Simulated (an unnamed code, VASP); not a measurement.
Two plane-wave programs on InSb

```
In Sb
1.0
     0.00000    3.23910    3.17432
     3.23910    0.00000    3.17432
     3.23910    3.23910    0.00000
In Sb
1 1
Direct
  0.00000 0.00000 0.00000
  0.75000 0.75000 0.75000
```

Change from the starting cell: zz strain of -2 %, PAW files.

Alike in both runs: task electric field gradients; functional LDA; k mesh 10 × 10 × 10; occupations fermi-dirac, width 0.03 eV; no spin polarisation.

|  | VASP | unnamed code |
| --- | --- | --- |
| version | VASP 6.6.1 | unnamed code |
| potentials or method | VASP PAW LDA potentials, release 64 (In_d, Sb) | PAW with the unnamed code's default frozen-core files, scalar-relativistic |
| plane-wave cutoff (eV) | 400 | 420 |
| valence electrons in the cell | 18 | 28 |

The unnamed code gave:

```
pressure (GPa)                                                : 0.3
traceless stress, the component that is largest in VASP (GPa) : 0.37
size of Vzz on the site where it differs most (V/Å²)          : 4.7
```

Task: What did VASP give for the same quantities?

Result: Pressure (GPa): 0.4; traceless stress, the component that is largest in VASP (GPa): 0.37; size of Vzz on the site where it differs most (V/Å²): 4.2.

LDA's correlation is that of Perdew and Zunger in VASP and of Perdew and Wang (1992) in the unnamed code. VASP's potentials hold 18 valence electrons a cell and the unnamed code's 28, so a difference there can come from the potentials and not from the codes.

Spin-orbit coupling is off throughout.

How long it took:

|  | VASP | unnamed code |
| --- | --- | --- |
| wall time | not given | 16 s |
| run on | 1 core | 1 thread |
| processor | Intel Xeon 8259CL | Arm Neoverse V1 |
| launch command | `mpirun -np 1 vasp_std > vasp.out` | `dft run input.yaml --threads 1 --pin off --max-ram 3072MiB --backend cpu --events-out ev --progress --plain --runs-dir out` |

Each time is that of a single run on a host shared with other jobs, which can slow it. A run may also have computed things that aren't shown. The unnamed code was a development build.
